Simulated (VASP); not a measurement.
Hf: single point with PBE

Hf:

```xyz
1
Lattice="0.0000 2.2044 2.2044 2.2044 0.0000 2.2044 2.2044 2.2044 0.0000" Properties=species:S:1:pos:R:3 pbc="T T T"
Hf    0.0000    0.0000    0.0000
```

This cell differs from its parent crystal: volume scaled by 0.95.

```yaml
Program: VASP 6.6.1
Task: single point
Functional: PBE
Potentials_or_basis: VASP PAW PBE potentials, release 64 (Hf_pv)
Cutoff: 520 eV
k_mesh: 13 × 13 × 13
Occupations: fermi-dirac, width 0.05 eV
Spin: no spin polarisation
Dipole_correction: no
Further_INCAR_settings: ALGO = Normal; EDIFF = 1e-06; NBANDS = 11
```

The pressure is 5.4 GPa. The band gap on the k mesh is zero (band 5 reaches 6.47 eV, above the bottom of band 6 at 4.47 eV).

Levels at points of the mesh, in eV from the Fermi level:
```tsv
k point	band 3	band 4	band 5	band 6	band 7	band 8
(0.00, 0.00, 0.00)	-29.85	-7.35	1.43	1.43	1.43	4.38
```

It took 14 s on 1 thread of Intel(R) Xeon(R) Platinum 8488C (Sapphire Rapids), on a shared host, peak memory 0.15 GiB.

Caveat: spin-orbit coupling is left out, which moves the levels of the heavy elements.
